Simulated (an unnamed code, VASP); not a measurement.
# Li3Ta in VASP and in the unnamed code

```xyz
8
Lattice="5.7122 0.0000 0.0000 -2.8561 4.9469 0.0000 0.0000 0.0000 4.4954" Properties=species:S:1:pos:R:3 pbc="T T T"
Li    2.8561    3.3108    1.1238
Li   -1.4392    4.1288    3.3715
Li    1.4169    0.8181    1.1238
Li    0.0000    1.6361    3.3715
Li    4.2953    0.8181    1.1238
Li    1.4392    4.1288    3.3715
Ta    0.0000    3.2979    1.1238
Ta    2.8561    1.6490    3.3715
```

Alike in both runs: functional PBE; k mesh 6 × 6 × 4; occupations gaussian, width 0.1 eV; no spin polarisation.

The unnamed code relaxed the structure, and its values are those at the end. VASP's run is a single point on that final structure, the one shown.

```csv
,VASP,unnamed code
version,VASP 6.6.1,unnamed code
potentials or method,"VASP PAW PBE potentials, release 64 (Li_sv, Ta_pv)","scalar-relativistic, plane waves, PAW"
plane-wave cutoff (eV),520,420
valence electrons in the cell,40,44
```

```csv
,VASP,unnamed code,unnamed code less VASP
gap on the k mesh at the Fermi level (eV),none,none,-
rms of the force components (eV/Å),0.002,0.003,+0.0011
```

A gap of «none» marks a metal or a gap that the smearing closes. VASP's potentials hold 40 valence electrons a cell and the unnamed code's 44, so a difference there can come from the potentials and not from the codes.

Spin-orbit coupling is off throughout. Noted on VASP's run: the cutoff is under 1.25 times that of the potentials, so the pressure is a little rough.

Cost of the runs:

- unnamed code: 23 s of wall time on 1 thread of an Arm Neoverse V1, started by `dft run input.yaml --threads 1 --pin off --max-ram 2560MiB --backend cpu --events-out ev --progress --plain --runs-dir out`.

Each run was timed once on a shared host, so it is rough. The unnamed code's time covers its whole relaxation, of 5 steps. The unnamed code was a development build.
